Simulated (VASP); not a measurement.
Set up this calculation in VASP 6.6.1, as the native input.

```
Task                   : relaxation of shape and atoms at fixed volume
Functional             : PBE
Potentials or basis    : VASP PAW PBE potentials, release 64 (Cm, C)
Cutoff                 : 600 eV
k mesh                 : 10 × 10 × 10
Occupations            : gaussian, width 0.05 eV
Spin                   : collinear spin
Starting moments       : [7.25, 0.0] μB
Hubbard terms          : Cm f U = 4.0 eV
Dipole correction      : no
Further INCAR settings : ALGO = Normal; EDIFF = 1e-07; IBRION = 2; EDIFFG = -0.01; NSW = 60; ISIF = 4
```

The structure of CmC lies in POSCAR:

```
CmC
1.0
    1.8377029285      1.0609982805      3.0048967190
   -1.8377029285      1.0609982805      3.0048967190
    0.0000000000     -2.1219965609      3.0048967190
Cm C
1 1
Direct
    0.5000000000      0.5000000000      0.5000000000
    0.0000000000      0.0000000000      0.0000000000
```

One way to write it, as run:

INCAR

```
SYSTEM = CmC
PREC = Accurate
ENCUT = 600
EDIFF = 1E-7
ISMEAR = 0
SIGMA = 0.05
LREAL = .FALSE.
LASPH = .TRUE.
NELM = 150
ALGO = Normal
ISIF = 4
LWAVE = .FALSE.
LCHARG = .FALSE.
ISPIN = 2
MAGMOM = 7.25 0
LORBIT = 11
LMAXMIX = 6
LDAU = .TRUE.
LDAUTYPE = 2
LDAUL = 3 -1
LDAUU = 4 0
LDAUJ = 0 0
LDAUPRINT = 1
GGA = PE
IBRION = 2
NSW = 60
EDIFFG = -0.01
```

KPOINTS

```
Automatic mesh
0
G
  10 10 10
  0 0 0
```

Potentials or basis: VASP PAW PBE potentials, release 64 (Cm, C).

Launch:

```bash
$ cat potpaw_PBE.64/Cm/POTCAR potpaw_PBE.64/C/POTCAR > POTCAR
$ mpirun -np 1 vasp_std > vasp.out
```

It gave:

* Energy gained by relaxing: 0.0 meV/atom
* Ionic steps: 2
* Pressure after relaxing: -0.9 GPa
* Net moment: 6.87 μB per cell
* Site moments: Cm +6.86; C -0.18 μB
* Valence electrons inside the program's atomic spheres: Cm 16.25; C 2.25

Caveat: the magnetic or orbital state may not be the lowest; the U is typed as a test and isn't derived for this compound.

Run time: 2.7 min on 1 thread of Intel(R) Xeon(R) 6975P-C (Granite Rapids), on a shared host, peak memory 0.34 GiB.
